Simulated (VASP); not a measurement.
Crystal: PbO.

```
CELL_PARAMETERS angstrom
3.98040 0.00000 0.00000
0.00000 3.98040 0.00000
0.00000 0.00000 5.00091
ATOMIC_POSITIONS crystal
Pb 0.00000 0.50000 0.23663
Pb 0.50000 0.00000 0.76337
O 0.00000 0.00000 0.00000
O 0.50000 0.50000 0.00000
```

Base run:

```yaml
Program: VASP 6.6.1
Functional: PBE0
Potentials_or_basis: VASP PAW PBE potentials, release 64 (Pb_d, O)
Cutoff: 520 eV
k_mesh: 4 × 4 × 4
Occupations: gaussian, width 0.01 eV
Spin: no spin polarisation
```

Its results: band gap on the k mesh 2.58 eV (least direct gap 3.96 eV); pressure 0.7 GPa; largest force 0.200 eV/Å.

Problem. The run is repeated on the same cell with these changes: functional from PBE0 to HSE06; further incar settings from ALGO = Normal; EDIFF = 1e-07; NBANDS = 28 to ALGO = Normal; EDIFF = 1e-06; NBANDS = 28. What comes out?

Solution. Band gap on the k mesh 1.89 eV (least direct gap 3.26 eV); pressure 0.7 GPa; largest force 0.203 eV/Å.

Caveats: the PAW data sets were made with another functional, which shifts forces and pressure a little; spin-orbit coupling is left out, which moves the levels of the heavy elements.

A k mesh can miss the band edges.

Wall time of the runs with 4 atoms in the input: HSE06 single point, 21 min; PBE0 single point, 44 min. They ran on 4 MPI ranks of Intel Xeon Platinum 8259CL (Skylake/Cascade Lake). Launch command: `mpirun -np 4 vasp_std > vasp.out`. This isn't a like-for-like benchmark. The hosts were shared with other jobs, which can slow a run.
